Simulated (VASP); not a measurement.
# NiGe2O5 (P4/mmm) in VASP: single point with PBE

Aim: the single point of NiGe2O5 with PBE.

All numbers are computed with VASP 6.6.1; they aren't measurements. Logs are shortened: lines on timing, memory, paths and dates and some standing lists are left out, and cuts for length are marked.

### Step 1. The cell of the first run

The structure is tetragonal, space group P4/mmm (No. 123). Conventional cell: a = 3.813 Å, b = 3.813 Å, c = 7.084 Å, α = 90.00°, β = 90.00°, γ = 90.00°. Ni (site symmetry 4/mmm) has 4 O at 1.91 Å within 2.5 Å. Ge (site symmetry 4/mmm) has 2 O at 1.70 Å within 2.3 Å. Within 2.4 Å of Ge (site symmetry 4/mmm) lie 6 O at 1.85 to 1.91 Å. O (site symmetry 4mm) has 2 Ge at 1.70 to 1.85 Å within 2.3 Å. Within 2.5 Å of O (site symmetry mmm) lie 2 Ni at 1.91 Å and 2 Ge at 1.91 Å. O (site symmetry 4/mmm) has 4 Ge at 2.70 Å and 8 O at 3.19 Å and 2 Ni at 3.54 Å within 3.6 Å.

The cell was generated, and may not be a known phase.

### Step 2. Single point, PBE, collinear spin, ferromagnetic start

Input file INCAR:

```
  PREC = Accurate
  ENCUT = 520
  EDIFF = 1E-6
  ISMEAR = 0
  SIGMA = 0.15
  LREAL = False
  LASPH = True
  NELM = 150
  ALGO = Normal
  ISIF = 2
  LWAVE = False
  LCHARG = True
  ISPIN = 2
  MAGMOM = 2 0 0 0 0 0 0 0
  LORBIT = 11
  LMAXMIX = 4
  GGA = PE
  LELF = True
  LVHAR = True
  NBANDS = 48
```

Input file KPOINTS:

```
regular mesh
0
Gamma
  3 3 2
```

Input file POSCAR:

```
NiGe2O5
1.0
    3.8126606692      0.0000000000      0.0000000000
    0.0000000000      3.8126606692      0.0000000000
    0.0000000000      0.0000000000      7.0838124851
Ni Ge O
1 2 5
Direct
    0.5000000000      0.5000000000      0.5000000000
    0.0000000000      0.0000000000      0.0000000000
    0.0000000000      0.0000000000      0.5000000000
    0.0000000000      0.0000000000      0.7605779010
    0.0000000000      0.0000000000      0.2394220990
    0.5000000000      0.0000000000      0.5000000000
    0.0000000000      0.5000000000      0.5000000000
    0.5000000000      0.5000000000      0.0000000000
```

Potentials or basis: VASP PAW PBE potentials, release 64 (Ni, Ge_d, O).

Command:

```bash
cat potpaw_PBE.64/Ni/POTCAR potpaw_PBE.64/Ge_d/POTCAR potpaw_PBE.64/O/POTCAR > POTCAR
mpirun -np 1 vasp_std > vasp.out
```

OUTCAR:

```text
PREC = Accurate
   ENCUT = 520
   EDIFF = 1E-6
   ISMEAR = 0
   LREAL = False
   LASPH = True
   NELM = 150
   ISIF = 2
   ISPIN = 2
   LORBIT = 11
   GGA = PE

 ion  position               nearest neighbor table
   1  0.500  0.500  0.500-   6 1.91   7 1.91   6 1.91   7 1.91   3 2.70   3 2.70   3 2.70   3 2.70

   2  0.000  0.000  0.000-   4 1.70   5 1.70
   3  0.000  0.000  0.500-   4 1.85   5 1.85   6 1.91   7 1.91   7 1.91   6 1.91   1 2.70   1 2.70
                             1 2.70   1 2.70
   4  0.000  0.000  0.761-   2 1.70   3 1.85
   5  0.000  0.000  0.239-   2 1.70   3 1.85
   6  0.500  0.000  0.500-   1 1.91   3 1.91   1 1.91   3 1.91
   7  0.000  0.500  0.500-   1 1.91   3 1.91   3 1.91   1 1.91
   8  0.500  0.500  0.000-

  LATTYP: Found a simple tetragonal cell.
 ALAT       =     3.8126606692
 C/A-ratio  =     1.8579708764

  Lattice vectors:

 A1 = (   3.8126606692,   0.0000000000,   0.0000000000)
 A2 = (   0.0000000000,   3.8126606692,   0.0000000000)
 A3 = (   0.0000000000,   0.0000000000,   7.0838124851)

Analysis of symmetry for initial positions (statically):
=====================================================================
 Subroutine PRICEL returns:
 Original cell was already a primitive cell.

 Routine SETGRP: Setting up the symmetry group for a
 simple tetragonal supercell.

 Subroutine GETGRP returns: Found 16 space group operations
 (whereof 16 operations were pure point group operations)
 out of a pool of 16 trial point group operations.

The static configuration has the point symmetry D_4h.

Analysis of symmetry for dynamics (positions and initial velocities):
=====================================================================
 Subroutine PRICEL returns:
 Original cell was already a primitive cell.

 Routine SETGRP: Setting up the symmetry group for a
 simple tetragonal supercell.

 Subroutine GETGRP returns: Found 16 space group operations
 (whereof 16 operations were pure point group operations)
 out of a pool of 16 trial point group operations.

The dynamic configuration has the point symmetry D_4h.

Analysis of structural, dynamic, and magnetic symmetry:
=====================================================================
 Subroutine PRICEL returns:
 Original cell was already a primitive cell.

 Routine SETGRP: Setting up the symmetry group for a
 simple tetragonal supercell.

 Subroutine GETGRP returns: Found 16 space group operations
 (whereof 16 operations were pure point group operations)
 out of a pool of 16 trial point group operations.

The overall configuration has the point symmetry D_4h.

 Subroutine INISYM returns: Found 16 space group operations
 (whereof 16 operations are pure point group operations),
 and found     1 'primitive' translations

----------------------------------------------------------------------------------------

                                     Primitive cell

  volume of cell :     102.9730

  direct lattice vectors                    reciprocal lattice vectors
     3.812660669  0.000000000  0.000000000     0.262284029  0.000000000  0.000000000
     0.000000000  3.812660669  0.000000000     0.000000000  0.262284029  0.000000000
     0.000000000  0.000000000  7.083812485     0.000000000  0.000000000  0.141166921

  length of vectors
     3.812660669  3.812660669  7.083812485     0.262284029  0.262284029  0.141166921

  position of ions in fractional coordinates (direct lattice)
     0.500000000  0.500000000  0.500000000
     0.000000000  0.000000000  0.000000000
     0.000000000  0.000000000  0.500000000
     0.000000000  0.000000000  0.760577901
     0.000000000  0.000000000  0.239422099
     0.500000000  0.000000000  0.500000000
     0.000000000  0.500000000  0.500000000
     0.500000000  0.500000000  0.000000000

  ion indices of the primitive-cell ions
[... 40 lines left out ...]
  0.333333  0.333333  0.000000      4.000000
  0.000000  0.000000  0.500000      1.000000
  0.333333  0.000000  0.500000      4.000000
  0.333333  0.333333  0.500000      4.000000
   k-points           NKPTS =      6   k-points in BZ     NKDIM =      6   number of bands    NBANDS=     48
   number of dos      NEDOS =    301   number of ions     NIONS =      8
   total plane-waves  NPLWV =  42336
   dimension x,y,z NGX =    28 NGY =   28 NGZ =   54
   dimension x,y,z NGXF=    56 NGYF=   56 NGZF=  108
   ions per type =               1   2   5
   NGX,Y,Z   is equivalent  to a cutoff of  12.21, 12.21, 12.67 a.u.
   NGXF,Y,Z  is equivalent  to a cutoff of  24.42, 24.42, 25.35 a.u.
 SYSTEM =  unknown system
   PREC   = accura    normal or accurate (medium, high low for compatibility)
   ISTART =      0    job   : 0-new  1-cont  2-samecut
   ICHARG =      2    charge: 1-file 2-atom 10-const
   ISPIN  =      2    spin polarized calculation?
   LNONCOLLINEAR =      F non collinear calculations
   LSORBIT =      F    spin-orbit coupling
   LASPH  =      T    aspherical Exc in radial PAW
   ENCUT  =  520.0 eV  38.22 Ry    6.18 a.u.   7.09  7.09 13.17*2*pi/ulx,y,z
   NELM   =    150;   NELMIN=  2; NELMDL= -5     # of ELM steps
   EDIFF  = 0.1E-05   stopping-criterion for ELM
   LREAL  =      F    real-space projection
   EDIFFG = 0.1E-04   stopping-criterion for IOM
   NSW    =      0    number of steps for IOM
   IBRION =     -1    ionic relax: 0-MD 1-quasi-New 2-CG
   NFREE  =      0    steps in history (QN), initial steepest desc. (CG)
   ISIF   =      2    stress and relaxation
   ISYM   =      2    0-nonsym 1-usesym 2-fastsym
   POTIM  = 0.5000    time-step for ionic-motion
   TEBEG  =    0.0;   TEEND  =   0.0 temperature during run
   PSTRESS=    0.0 pullay stress
   NELECT =      68.0000    total number of electrons
   NUPDOWN=      -1.0000    fix difference up-down
   EMIN   =  10.00;   EMAX   =-10.00  energy-range for DOS
   EFERMI =   0.00;   METHOD = LEGACY
   ISMEAR =     0;   SIGMA  =   0.15  broadening in eV -4-tet -1-fermi 0-gaus
   EFERMI_NEDOS =   21; number of points for ismear=-14 and -15
   IALGO  =     38    algorithm
   IMIX   =      4    mixing-type and parameters
     AMIX     =   0.40;   BMIX     =  1.00
     AMIX_MAG =   1.60;   BMIX_MAG =  1.00
  volume/ion in A,a.u.               =      12.87        86.86
  Fermi-wavevector in a.u.,A,eV,Ry     =   1.425619  2.694028 27.652322  2.032388
  Thomas-Fermi vector in A             =   2.545983
   LORBIT       =     11    0 simple, 1 ext, 2 COOP (PROOUT), +10 PAW based schemes
   GGA     = PE    functional components
   LHFCALC =     F    Hartree Fock is set to
   AEXX    =    0.0000 exact exchange contribution
   IVDW    =     0    specifies the selected vdW correction
   LEPSILON=     F    determine dielectric tensor
   LRPA    =     F    only Hartree local field effects (RPA)
 spin polarized calculation
 Gauss-broadening in eV      SIGMA  =   0.15
  energy-cutoff  :      520.00
  volume of cell :      102.97
 maximum number of plane-waves:      2788
   NGX = 15   NGY = 15   NGZ = 27

 number of electron      67.9999978 magnetization       1.2230689

 Free energy of the ion-electron system (eV)
  ---------------------------------------------------
  ext. energy  EPLUGINS =         0.00000000
  ---------------------------------------------------
  free energy    TOTEN  =       -43.82702833 eV

  energy without entropy =      -43.76003352  energy(sigma->0) =      -43.79353093

 E-fermi :   3.2790     XC(G=0): -10.2316

 val. band max:        3.2540522883   @ k =   0.3333   0.3333   0.5000
 cond. band min:       3.2970933607   @ k =   0.3333   0.0000   0.5000
 fundamental gap:      0.0430410724
 Fermi energy:         3.2789694350

 spin component 1

 k-point     1 :       0.0000    0.0000    0.0000
  band No.  band energies     occupation
      1     -22.9478      1.00000
      2     -22.8643      1.00000
      3     -22.6274      1.00000
      4     -22.5314      1.00000
      5     -22.5314      1.00000
      6     -22.4972      1.00000
[... 283 lines left out ...]
     45      13.7125      0.00000
     46      14.4655      0.00000
 Fermi energy:         3.2789694350

 spin component 2

 k-point     1 :       0.0000    0.0000    0.0000
  band No.  band energies     occupation
      1     -22.9463      1.00000
      2     -22.8662      1.00000
      3     -22.6292      1.00000
      4     -22.5336      1.00000
      5     -22.5336      1.00000
      6     -22.5017      1.00000
[... 283 lines left out ...]
     45      13.7554      0.00000
     46      14.4927      0.00000
 [bands above 46 left out]

------------------------ aborting loop because EDIFF is reached ----------------------------------------

  FORCE on cell =-STRESS in cart. coord.  units (eV):
  Direction    XX          YY          ZZ          XY          YZ          ZX
  --------------------------------------------------------------------------------------
  -------------------------------------------------------------------------------------
  Total        0.0099543      0.0099543     -0.2072919      0.0000000      0.0000000     -0.0000000
  in kB        0.1548806      0.1548806     -3.2252958      0.0000000      0.0000000     -0.0000000
  external PRESSURE =      -0.9718449 kB  Pullay stress =       0.0000000 kB

 VOLUME and BASIS-vectors are now :
 -----------------------------------------------------------------------------
  energy-cutoff  :      520.00
  volume of cell :      102.97
      direct lattice vectors                 reciprocal lattice vectors
     3.812660669  0.000000000  0.000000000     0.262284029  0.000000000  0.000000000
     0.000000000  3.812660669  0.000000000     0.000000000  0.262284029  0.000000000
     0.000000000  0.000000000  7.083812485     0.000000000  0.000000000  0.141166921

 POSITION                                       TOTAL-FORCE (eV/Angst)
 -----------------------------------------------------------------------------------
      1.90633      1.90633      3.54191        -0.000000     -0.000000     -0.000000
      0.00000      0.00000      0.00000        -0.000000     -0.000000     -0.000000
      0.00000      0.00000      3.54191        -0.000000     -0.000000     -0.000000
      0.00000      0.00000      5.38779         0.000000     -0.000000      0.115895
      0.00000      0.00000      1.69602        -0.000000      0.000000     -0.115895
      1.90633      0.00000      3.54191        -0.000000     -0.000000     -0.000000
      0.00000      1.90633      3.54191        -0.000000     -0.000000     -0.000000
      1.90633      1.90633      0.00000        -0.000000     -0.000000     -0.000000
 -----------------------------------------------------------------------------------
    total drift:                                0.000000      0.000000      0.000000

  FREE ENERGIE OF THE ION-ELECTRON SYSTEM (eV)
  ---------------------------------------------------
  free  energy   TOTEN  =       -43.8270283340 eV

  energy  without entropy=      -43.7600335186  energy(sigma->0) =      -43.79353093

 total charge

# of ion       s       p       d       tot
------------------------------------------
    1        0.385   0.472   8.426   9.284
    2        1.013   0.981  10.275  12.269
    3        0.917   1.085  10.460  12.462
    4        1.562   3.516   0.000   5.079
    5        1.562   3.516   0.000   5.079
    6        1.562   3.527   0.000   5.089
    7        1.562   3.527   0.000   5.089
    8        1.590   3.144   0.000   4.735
--------------------------------------------------
tot         10.154  19.769  29.161  59.084

 magnetization (x)

# of ion       s       p       d       tot
------------------------------------------
    1        0.028   0.002   0.735   0.766
    2       -0.008  -0.007  -0.005  -0.020
    3       -0.003  -0.003  -0.001  -0.008
    4       -0.001   0.000   0.000  -0.001
    5       -0.001   0.000   0.000  -0.001
    6        0.006   0.027   0.000   0.033
    7        0.006   0.027   0.000   0.033
    8        0.004   0.321   0.000   0.325
--------------------------------------------------
tot          0.030   0.367   0.729   1.127
```

Run time: 3.2 min. Hardware: 1 thread of Intel Xeon Platinum 8259CL at 2.50GHz (Skylake/Cascade Lake), shared host; peak memory 0.25 GiB.

Results:

```
Free energy                                           : -43.8270 eV
Pressure                                              : -0.1 GPa
Largest force                                         : 0.116 eV/Å
Net moment                                            : 1.22 μB per cell
Site moments                                          : Ni +0.77; Ge -0.02, -0.01; O -0.00, +0.03, +0.33 (each value once) μB
Valence electrons inside the program's atomic spheres : Ni 9.28; Ge 12.27, 12.46; O 5.08, 5.09, 4.74 (each value once)
```

Forces in eV/Å, atoms in the order of the input:
```
Ni   0.000  0.000  0.000
Ge   0.000  0.000  0.000
Ge   0.000  0.000  0.000
O    0.000  0.000  0.116
O    0.000  0.000 -0.116
O    0.000  0.000  0.000
O    0.000  0.000  0.000
O    0.000  0.000  0.000
```

Stress tensor (GPa, compression positive):
```
 0.02  0.00  0.00
 0.00  0.02  0.00
 0.00  0.00 -0.32
```

Levels at points of the mesh, in eV from the Fermi level:
Spin up:
| k point | band 33 | band 34 | band 35 | band 36 | band 37 | band 38 |
| --- | --- | --- | --- | --- | --- | --- |
| (0.00, 0.00, 0.00) | -1.30 | -1.22 | -1.10 | -1.10 | 3.00 | 4.49 |
| (0.00, 0.00, 0.50) | -1.13 | -1.13 | -0.97 | 0.26 | 0.97 | 4.70 |
Spin down:
```tsv
k point	band 31	band 32	band 33	band 34	band 35	band 36	band 37	band 38
(0.00, 0.00, 0.00)	-0.86	-0.86	-0.86	-0.53	-0.34	-0.27	3.00	4.66
(0.00, 0.00, 0.50)	-0.88	-0.79	-0.79	-0.34	-0.05	0.25	1.00	4.95
```

Caveat: the k points lie up to 0.55 Å⁻¹ apart; a cell with one magnetic atom can't hold antiferromagnetic order, which such compounds often take; semilocal functionals often make such compounds metallic where correlation or magnetic order opens a gap, which also shifts bond lengths.
